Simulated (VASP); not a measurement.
TlCl:

```
CELL_PARAMETERS angstrom
3.79363 0.00000 0.00000
0.00000 3.79363 0.00000
0.00000 0.00000 3.79363
ATOMIC_POSITIONS crystal
Tl 0.00000 0.00000 0.00000
Cl 0.50000 0.50000 0.50000
```

Base run:

* Program: VASP 6.6.1
* Functional: r2SCAN
* Potentials or basis: VASP PAW PBE potentials, release 64 (Tl_d, Cl)
* Cutoff: 550 eV
* k mesh: 4 × 4 × 4
* Occupations: gaussian, width 0.01 eV
* Spin: no spin polarisation

Its results: band gap on the k mesh 2.42 eV, direct; pressure 1.1 GPa.

Q: After a change of settings the same cell gave: band gap on the k mesh 1.85 eV, direct; pressure -0.5 GPa. Which change was it?
A. functional from r2SCAN to PBEsol; cutoff from 550 eV to 500 eV
B. functional from r2SCAN to PBE; cutoff from 550 eV to 500 eV; k mesh from 4 × 4 × 4 to 8 × 8 × 8
C. functional from r2SCAN to HSE06; cutoff from 550 eV to 400 eV
D. functional from r2SCAN to LDA; potentials or basis from VASP PAW PBE potentials, release 64 (Tl_d, Cl) to VASP PAW LDA potentials, release 64 (Tl_d, Cl); cutoff from 550 eV to 500 eV

A: A.

r2SCAN gives the wider gap, since meta-GGAs in the generalised Kohn-Sham scheme recover part of the derivative discontinuity.

Caveats: the PAW data sets were made with another functional, which shifts forces and pressure a little; spin-orbit coupling is left out, which moves the levels of the heavy elements.

Wall time of the runs with 2 atoms in the input: LDA single point, 3.1 s; PBEsol single point, 3.8 s; PBE single point (3 runs), 3.6 to 8.6 s each; r2SCAN single point, 19 s; HSE06 single point, 2.5 min. They ran on one MPI rank of Intel Xeon 6975P-C (Granite Rapids). Launch command: `mpirun -np 1 vasp_std > vasp.out`. Each time covers all that its run computed. The hosts were shared with other jobs, which can slow a run.
